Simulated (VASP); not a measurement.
# AlP in VASP: a series of runs

The runs below take AlP through single point, with PBE+D3(BJ).

Everything below comes from runs of VASP 6.6.1. Logs are shortened: lines on timing, memory, paths and dates and some standing lists are left out, and cuts for length are marked.

## 1. The cell of the first run

The cell holds a slab with vacuum, 4 atoms: a = 3.926 Å, b = 3.926 Å, c = 17.518 Å, α = 90.00°, β = 90.00°, γ = 120.00°.

## 2. Single point, PBE+D3(BJ)

INCAR reads:

```
SYSTEM = AlP
ALGO = Normal ; DIPOL = 0.5 0.5 0.372
EDIFF = 1E-6 ; ENCUT = 400
GGA = PE ; GGA_COMPAT = .FALSE.
IDIPOL = 3 ; ISIF = 2
ISMEAR = 0 ; IVDW = 12
LASPH = .TRUE. ; LCHARG = .FALSE.
LDIPOL = .TRUE. ; LREAL = .FALSE.
LWAVE = .FALSE. ; NBANDS = 16
NELM = 120 ; NELMDL = -8
PREC = Accurate ; SIGMA = 0.05
```

KPOINTS reads:

```
k-points
0
G
  9 9 1
  0 0 0
```

POSCAR reads:

```
AlP
1.0
    3.9263056458      0.0000000000      0.0000000000
   -1.9631528229      3.4002804323      0.0000000000
    0.0000000000      0.0000000000     17.5175017991
Al P
2 2
Direct
    0.3333333333      0.6666666667      0.2573854966
    0.3333333333      0.6666666667      0.4873698257
    0.6666666667      0.3333333333      0.2568859448
    0.0000000000      1.0000000000      0.4868702739
```

Potentials or basis: VASP PAW PBE potentials, release 64 (Al, P).

Launch:

```
$ cat potpaw_PBE.64/Al/POTCAR potpaw_PBE.64/P/POTCAR > POTCAR
$ mpirun -np 1 vasp_std > vasp.out
```

OUTCAR:

```text
SYSTEM = AlP
   EDIFF = 1E-6
   ENCUT = 400
   GGA = PE
   ISIF = 2
   ISMEAR = 0
   IVDW = 12
   LASPH = .TRUE.
   LREAL = .FALSE.
   NELM = 120
   NELMDL = -8
   PREC = Accurate
 IVDW          = 12

 ion  position               nearest neighbor table
   1  0.333  0.667  0.257-   3 2.27   3 2.27   3 2.27
   2  0.333  0.667  0.487-   4 2.27   4 2.27   4 2.27
   3  0.667  0.333  0.257-   1 2.27   1 2.27   1 2.27
   4  0.000  0.000  0.487-   2 2.27   2 2.27   2 2.27

  LATTYP: Found a hexagonal cell.
 ALAT       =     3.9263056458
 C/A-ratio  =     4.4615736469

  Lattice vectors:

 A1 = (   3.9263056458,   0.0000000000,   0.0000000000)
 A2 = (  -1.9631528229,   3.4002804323,   0.0000000000)
 A3 = (   0.0000000000,   0.0000000000,  17.5175017991)

Analysis of symmetry for initial positions (statically):
=====================================================================
 Subroutine PRICEL returns:
 Original cell was already a primitive cell.

 Routine SETGRP: Setting up the symmetry group for a
 hexagonal supercell.

 Subroutine GETGRP returns: Found  6 space group operations
 (whereof  6 operations were pure point group operations)
 out of a pool of 24 trial point group operations.

The static configuration has the point symmetry C_3v.

Analysis of symmetry for dynamics (positions and initial velocities):
=====================================================================
 Subroutine PRICEL returns:
 Original cell was already a primitive cell.

 Routine SETGRP: Setting up the symmetry group for a
 hexagonal supercell.

 Subroutine GETGRP returns: Found  6 space group operations
 (whereof  6 operations were pure point group operations)
 out of a pool of 24 trial point group operations.

The dynamic configuration has the point symmetry C_3v.

 Subroutine INISYM returns: Found  6 space group operations
 (whereof  6 operations are pure point group operations),
 and found     1 'primitive' translations

----------------------------------------------------------------------------------------

                                     Primitive cell

  volume of cell :     233.8681

  direct lattice vectors                    reciprocal lattice vectors
     3.926305646  0.000000000  0.000000000     0.254692347  0.147046695  0.000000000
    -1.963152823  3.400280432  0.000000000     0.000000000  0.294093390  0.000000000
     0.000000000  0.000000000 17.517501799     0.000000000  0.000000000  0.057085766
[... 82 lines left out ...]
   ISYM   =      2    0-nonsym 1-usesym 2-fastsym
   POTIM  = 0.5000    time-step for ionic-motion
   TEBEG  =    0.0;   TEEND  =   0.0 temperature during run
   PSTRESS=    0.0 pullay stress
   NELECT =      16.0000    total number of electrons
   NUPDOWN=      -1.0000    fix difference up-down
   EMIN   =  10.00;   EMAX   =-10.00  energy-range for DOS
   EFERMI =   0.00;   METHOD = LEGACY
   ISMEAR =     0;   SIGMA  =   0.05  broadening in eV -4-tet -1-fermi 0-gaus
   EFERMI_NEDOS =   21; number of points for ismear=-14 and -15
   IALGO  =     38    algorithm
   IMIX   =      4    mixing-type and parameters
     AMIX     =   0.40;   BMIX     =  1.00
     AMIX_MAG =   1.60;   BMIX_MAG =  1.00
  volume/ion in A,a.u.               =      58.47       394.55
  Fermi-wavevector in a.u.,A,eV,Ry     =   0.669563  1.265290  6.099682  0.448314
  Thomas-Fermi vector in A             =   1.744815
   LORBIT       =      0    0 simple, 1 ext, 2 COOP (PROOUT), +10 PAW based schemes
   GGA     = PE    functional components
   LHFCALC =     F    Hartree Fock is set to
   AEXX    =    0.0000 exact exchange contribution
   IVDW    =    12    specifies the selected vdW correction
   LEPSILON=     F    determine dielectric tensor
   LRPA    =     F    only Hartree local field effects (RPA)
 non-spin polarized calculation
 Gauss-broadening in eV      SIGMA  =   0.05
  energy-cutoff  :      400.00
  volume of cell :      233.87
 maximum number of plane-waves:      4281
 NGX is ok and might be reduce to    28
   NGX = 13   NGY = 13   NGZ = 57

 number of electron      16.0000001 magnetization

 dipolmoment           0.000000      0.000000     -0.003260 electrons x Angstroem

 Free energy of the ion-electron system (eV)
  ---------------------------------------------------
  ext. energy  EPLUGINS =         0.00000000
  ---------------------------------------------------
  free energy    TOTEN  =       -18.66503778 eV

  energy without entropy =      -18.66503778  energy(sigma->0) =      -18.66503778

 E-fermi :  -1.6285     XC(G=0):  -4.1811

 val. band max:       -1.8961375535   @ k =   0.3333   0.3333   0.0000
 cond. band min:       0.0317137046   @ k =   0.3333   0.3333   0.0000
 fundamental gap:      1.9278512582
 Fermi energy:        -1.6285424768

 k-point     1 :       0.0000    0.0000    0.0000
  band No.  band energies     occupation
      1     -12.5652      2.00000
      2     -12.4221      2.00000
      3      -4.3333      2.00000
      4      -3.2465      2.00000
      5      -2.8248      2.00000
      6      -2.8248      2.00000
[... 205 lines left out ...]
      3      -7.0562      2.00000
      4      -6.8359      2.00000
      5      -5.3898      2.00000
      6      -5.3681      2.00000
[... 8 lines left out ...]
     15       4.4957      0.00000
     16       4.5821      0.00000

------------------------ aborting loop because EDIFF is reached ----------------------------------------

 vacuum level on the upper side and lower side of the slab       (xc-potential included)        -0.153        -0.109

 Edisp (eV)   -0.68324

 E8    (eV) :    -0.2904

  FORCE on cell =-STRESS in cart. coord.  units (eV):
  Direction    XX          YY          ZZ          XY          YZ          ZX
  --------------------------------------------------------------------------------------
  -------------------------------------------------------------------------------------
  Total      -0.18641    -0.18641    -0.40359     0.00000     0.00000     0.00000
  in kB      -1.27707    -1.27707    -2.76490     0.00000     0.00000     0.00000
  external pressure =       -1.77 kB  Pullay stress =        0.00 kB

 VOLUME and BASIS-vectors are now :
 -----------------------------------------------------------------------------
  energy-cutoff  :      400.00
  volume of cell :      233.87
      direct lattice vectors                 reciprocal lattice vectors
     3.926305646  0.000000000  0.000000000     0.254692347  0.147046695  0.000000000
    -1.963152823  3.400280432  0.000000000     0.000000000  0.294093390  0.000000000
     0.000000000  0.000000000 17.517501799     0.000000000  0.000000000  0.057085766

 POSITION                                       TOTAL-FORCE (eV/Angst)
 -----------------------------------------------------------------------------------
     -0.00000      2.26685      4.50875        -0.000000      0.000000      0.064172
     -0.00000      2.26685      8.53750         0.000000     -0.000000     -0.064045
      1.96315      1.13343      4.50000         0.000000      0.000000      0.030983
      0.00000      0.00000      8.52875         0.000000      0.000000     -0.031111
 -----------------------------------------------------------------------------------
    total drift:                               -0.000000      0.000000     -0.000204

  FREE ENERGIE OF THE ION-ELECTRON SYSTEM (eV)
  ---------------------------------------------------
  free  energy   TOTEN  =       -19.3482732520 eV

  energy  without entropy=      -19.3482732520  energy(sigma->0) =      -19.34827325

 vacuum level on the upper side and lower side of the slab         3.363         3.411
```

OSZICAR:

```text
N       E                     dE             d eps       ncg     rms          rms(c)
DAV:   1     0.603041993254E+02    0.60304E+02   -0.42302E+03   384   0.571E+02
DAV:   2    -0.124073009922E+02   -0.72712E+02   -0.66715E+02   568   0.117E+02
DAV:   3    -0.196913279032E+02   -0.72840E+01   -0.72014E+01   536   0.381E+01
[... 15 lines left out ...]
DAV:  19    -0.186649443580E+02   -0.10341E-03   -0.29127E-06   528   0.674E-03    0.705E-03
DAV:  20    -0.186650239663E+02   -0.79608E-04   -0.51149E-06   472   0.696E-03    0.306E-03
DAV:  21    -0.186650350347E+02   -0.11068E-04   -0.52559E-07   440   0.246E-03    0.148E-03
DAV:  22    -0.186650374237E+02   -0.23890E-05   -0.12653E-07   408   0.119E-03    0.189E-04
DAV:  23    -0.186650377813E+02   -0.35761E-06   -0.17002E-08   424   0.507E-04
   1 F= -.19348273E+02 E0= -.19348273E+02  d E =-.257558E-15
```

stdout:

```text
POSCAR found type information on POSCAR AlP
 POSCAR found :  2 types and       4 ions
 scaLAPACK will be used
 LDA part: xc-table for (Slater+PW92), standard interpolation
 POSCAR, INCAR and KPOINTS ok, starting setup
 FFT: planning ... GRIDC
 FFT: planning ... GRID_SOFT
 FFT: planning ... GRID
 WAVECAR not read
 entering main loop
```

Wall time 51 s (1 thread of Intel Xeon 8481C, shared host); peak memory 0.29 GiB.

What came out:

```
Free energy                : -19.3483 eV
Largest force              : 0.064 eV/Å
Band gap on the k mesh     : 1.93 eV
Dispersion energy per atom : -0.171 eV
```

Forces on the atoms (eV/Å):
```
Al   0.000  0.000  0.064
Al   0.000  0.000 -0.064
P    0.000  0.000  0.031
P    0.000  0.000 -0.031
```

## 3. Single point, PBE+D3(BJ)

INCAR reads:

```
SYSTEM = AlP
  PREC = Accurate
  ENCUT = 400
  EDIFF = 1E-6
  ISMEAR = 0
  SIGMA = 0.05
  LREAL = .False.
  LASPH = .True.
  NELM = 120
  ALGO = Normal
  ISIF = 2
  LWAVE = .False.
  LCHARG = .False.
  LDIPOL = .True.
  IDIPOL = 3
  DIPOL = 0.5 0.5 0.365
  GGA = PE
  IVDW = 12
  NBANDS = 16
  GGA_COMPAT = .False.
  NELMDL = -8
```

KPOINTS reads:

```
regular mesh
0
Gamma
  9 9 1
  0 0 0
```

POSCAR reads:

```
AlP
1.0
    3.9263056458      0.0000000000      0.0000000000
   -1.9631528229      3.4002804323      0.0000000000
    0.0000000000      0.0000000000     17.5175017991
Al P
2 2
Direct
    0.3333333333      0.6666666667      0.2573854966
    0.3333333333      0.6666666667      0.4730983844
    0.6666666667      0.3333333333      0.2568859448
    0.0000000000      1.0000000000      0.4725988326
```

Potentials or basis: VASP PAW PBE potentials, release 64 (Al, P).

Launch:

```
$ cat potpaw_PBE.64/Al/POTCAR potpaw_PBE.64/P/POTCAR > POTCAR
$ mpirun -np 1 vasp_std > vasp.out
```

Run time: 60 s. Hardware: 1 thread of Intel Xeon 8481C, shared host; peak memory 0.29 GiB.

The run converged. Its results:

* Free energy: -19.3679 eV
* Largest force: 0.054 eV/Å
* Band gap on the k mesh: 1.74 eV (least direct gap 1.75 eV)
* Dispersion energy per atom: -0.179 eV

Forces on the atoms (eV/Å):
```
Al   0.000  0.000  0.054
Al   0.000  0.000 -0.054
P    0.000  0.000  0.000
P    0.000  0.000  0.000
```

Levels at points of the mesh, in eV from the valence-band top:
```csv
k point,band 6,band 7,band 8,band 9,band 10,band 11
"(0.00, 0.00, 0.00)",-0.93,-0.91,-0.91,2.11,2.84,4.56
```
